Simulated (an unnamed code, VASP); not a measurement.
# One calculation of Cu, two programs

```xyz
1
Lattice="0.0000 2.0070 1.7198 2.0070 0.0000 1.7198 2.0070 2.0070 0.0000" Properties=species:S:1:pos:R:3 pbc="T T T"
Cu    0.0000    0.0000    0.0000
```

Alike in both runs: task single point; functional PBE; k mesh 24 × 24 × 24; occupations gaussian, width 0.15 eV; no spin polarisation.

|  | VASP | unnamed code |
| --- | --- | --- |
| version | VASP 6.6.1 | unnamed code |
| potentials or method | VASP PAW PBE potentials, release 64 (Cu_sv_GW) | scalar-relativistic, plane waves, PAW |
| plane-wave cutoff (eV) | 820 | 520 |
| valence electrons in the cell | 19 | 19 |

The unnamed code gave:

```
gap on the k mesh at the Fermi level (eV)                     : none
pressure (GPa)                                                : -14.0
traceless stress, the component that is largest in VASP (GPa) : 1.56
```

Task: What did VASP give for the same quantities?

Result: gap on the k mesh at the Fermi level (eV): none; pressure (GPa): -14.1; traceless stress, the component that is largest in VASP (GPa): 1.57.

A gap of «none» marks a metal or a gap that the smearing closes.

Time and hardware:

|  | VASP | unnamed code |
| --- | --- | --- |
| wall time | not given | 30 s |
| run on | 1 core | 1 thread |
| processor | Intel Xeon Platinum 8375C (Ice Lake) | Arm Neoverse N1 |
| launch command | `mpirun -np 1 vasp_std > vasp.out` | `dft run input.yaml --threads 1 --pin off --max-ram 2048MiB --backend cpu --events-out ev --progress --plain --runs-dir out` |

Each run was timed once on a shared host, so it is rough. A time includes anything else that the run computed. The unnamed code was a development build. These times show the scale of the cost.
